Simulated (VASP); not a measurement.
Input of a VASP 6.6.1 run:

Contents of POSCAR:

```
LiH
1.0
    0.0000000000      2.0962132280      2.1451220099
    2.0962132280      0.0000000000      2.1451220099
    2.0962132280      2.0962132280      0.0000000000
Li H
1 1
Direct
    0.0000000000      0.0000000000      0.0000000000
    0.2500000000      0.2500000000      0.2500000000
```

File INCAR.step1:

```
SYSTEM = LiH
PREC = Accurate ; ENCUT = 650
EDIFF = 1E-5 ; ISMEAR = 0
SIGMA = 0.01 ; LREAL = .FALSE.
LASPH = .TRUE. ; NELM = 120
ALGO = Normal ; ISIF = 2
LWAVE = .TRUE. ; NBANDS = 9
GGA = PE ; GGA_COMPAT = .FALSE.
```

The input INCAR.step2:

```
SYSTEM = LiH
PREC = Accurate ; ENCUT = 650
EDIFF = 1E-6 ; ISMEAR = 0
SIGMA = 0.01 ; LREAL = .FALSE.
LASPH = .TRUE. ; NELM = 120
ALGO = Normal ; ISIF = 2
LWAVE = .FALSE. ; LCHARG = .TRUE.
GGA = PE ; LHFCALC = .TRUE.
HFSCREEN = 0.2079 ; PRECFOCK = Normal
LELF = .TRUE. ; LVHAR = .TRUE.
NBANDS = 9 ; ISTART = 1
GGA_COMPAT = .FALSE.
```

File KPOINTS:

```
Automatic mesh
0
G
  8 8 8
  0 0 0
```

Potentials or basis: VASP PAW PBE potentials, release 64 (Li_sv, H).

Command:

```sh
$ cat potpaw_PBE.64/Li_sv/POTCAR potpaw_PBE.64/H/POTCAR > POTCAR
$ cp INCAR.step1 INCAR
$ mpirun -np 1 vasp_std > vasp.out
$ cp INCAR.step2 INCAR
$ mpirun -np 1 vasp_std > vasp.out
```

Q: Estimate the pressure.

A: 0.7 GPa.

Q: What does it give for the band gap on the k mesh?

A: 5.27 eV (least direct gap 6.55 eV).

Stress tensor (GPa, compression positive):
```
0.86 0.00 0.00
0.00 0.86 0.00
0.00 0.00 0.48
```

Caveat: the cell differs from its parent crystal (biaxial xy strain -2.3%); the structure was generated, so it needn't be the stable form of LiH; the PAW data sets were made with another functional, which shifts forces and pressure a little. A k mesh can miss the band edges.

The HSE06 single point behind this (2 atoms in its input) needed 6.5 min of wall time on one MPI rank of Intel Xeon 6975P-C (Granite Rapids). The host was shared with other jobs.
